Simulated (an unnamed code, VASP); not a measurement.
# Ru: VASP beside the unnamed code

```
Ru
1.0
     2.70235    0.00000    0.00000
    -1.35117    2.34030    0.00000
     0.00000    0.00000   27.79790
Ru
7
Cartesian
  0.0000 1.5602 7.5744
  1.3512 0.7801 9.6198
  0.0000 1.5602 11.7561
  1.3512 0.7801 13.8989
  0.0000 1.5602 16.0418
  1.3512 0.7801 18.1781
  0.0000 1.5602 20.2235
```

Alike in both runs: functional r2SCAN; k mesh 15 × 15 × 1; occupations gaussian, width 0.1 eV; no spin polarisation.

The unnamed code relaxed the structure, and its values are those at the end. VASP's run is a single point on that final structure, the one shown.

```csv
,VASP,unnamed code
version,VASP 6.6.1,unnamed code
potentials or method,"VASP PAW PBE potentials, release 64 (Ru_sv)","scalar-relativistic, plane waves, PAW"
plane-wave cutoff (eV),460,500
valence electrons in the cell,112,112
```

The unnamed code gave:

```
gap on the k mesh at the Fermi level (eV) : none
rms of the force components (eV/Å)        : 0.001
```

Question: Estimate VASP's values.

Answer: gap on the k mesh at the Fermi level (eV): none; rms of the force components (eV/Å): 0.005.

VASP's potentials were made for PBE, not for r2SCAN. A gap of «none» marks a metal or a gap that the smearing closes. The unnamed code's warnings: xc potential rough in thin density.

Run times:

- unnamed code: 120 s of wall time on 2 threads of an Intel Xeon Platinum 8488C (Sapphire Rapids), started by `dft run input.yaml --threads 2 --pin off --max-ram 5120MiB --backend cpu --events-out ev --progress --plain --runs-dir out`.

Each run was timed once on a shared host, so it is rough. The unnamed code's time covers its whole relaxation, of 4 steps. The unnamed code was a development build.
